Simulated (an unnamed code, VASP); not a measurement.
**InP in VASP and in the unnamed code**

The input INCAR:

```
PREC = Accurate ; ENCUT = 400
EDIFF = 1E-6 ; ISMEAR = 0
SIGMA = 0.05 ; LREAL = F
LASPH = T ; NELM = 120
ALGO = Normal ; ISIF = 2
LWAVE = F ; LCHARG = F
LDIPOL = T ; IDIPOL = 3
DIPOL = 0.5 0.5 0.396 ; GGA = PE
IVDW = 12 ; NBANDS = 26
GGA_COMPAT = F ; NELMDL = -8
```

KPOINTS

```
regular mesh
0
Gamma
  9 9 1
```

The input POSCAR:

```
InP
1.0
    4.2027845881      0.0000000000      0.0000000000
   -2.1013922941      3.6397182199      0.0000000000
    0.0000000000      0.0000000000     18.5084778349
In P
2 2
Direct
    0.3333333333      0.6666666667      0.2703754983
    0.3333333333      0.6666666667      0.5493956837
    0.6666666667      0.3333333333      0.2431318253
    0.6666666667      0.3333333333      0.5221520108
```

Input for the unnamed code:

```yaml
crystal:
  lattice:
    - [4.2027845881, 0.0, 0.0]
    - [-2.1013922941, 3.6397182199, 0.0]
    - [0.0, 0.0, 18.5084778349]
  atoms:
    - { symbol: In, position: [0.3333333333, 0.6666666667, 0.2703754983] }
    - { symbol: P, position: [0.6666666667, 0.3333333333, 0.2431318253] }
    - { symbol: In, position: [0.3333333333, 0.6666666667, 0.5493956837] }
    - { symbol: P, position: [0.6666666667, 0.3333333333, 0.5221520108] }
basis:
  ecutwfc: 420
kpoints:
  mp_grid: { grid: [9, 9, 1] }
hamiltonian:
  xc: pbe
  pseudopotentials: { kind: paw, paw: { folder: soft_1 } }
  dispersion: d3bj
scf:
  occupations: { method: gaussian, width: 0.05 }
output:
  forces: true
  eigenvalues: true
efield:
  axis: 3
  dipole_correction: true
  ramp_width: 0.04
```

Alike in both runs: task single point; functional PBE; dispersion D3(BJ); k mesh 9 × 9 × 1; occupations gaussian, width 0.05 eV; no spin polarisation.

```csv
,VASP,unnamed code
version,VASP 6.6.1,unnamed code
potentials or method,"VASP PAW PBE potentials, release 64 (In_d, P), cutoff 400 eV","scalar-relativistic, plane waves, PAW"
valence electrons in the cell,36,36
```

The unnamed code gave:

- gap on the k mesh at the Fermi level (eV): 0.15
- least direct gap on the mesh (eV): 0.34
- rms of the force components (eV/Å): 0.020

Estimate VASP's values.

gap on the k mesh at the Fermi level (eV): 0.17; least direct gap on the mesh (eV): 0.34; rms of the force components (eV/Å): 0.019.

Run times:

- unnamed code: 5.4 s of wall time on 1 thread of an Intel Xeon 6975P-C (Granite Rapids), started by `dft run input.yaml --threads 1 --pin off --max-ram 3072MiB --backend cpu --events-out ev --progress --plain --runs-dir out`.

Each run was timed once on a shared host, so it is rough. A run may also have computed things that aren't shown. The unnamed code was a development build.
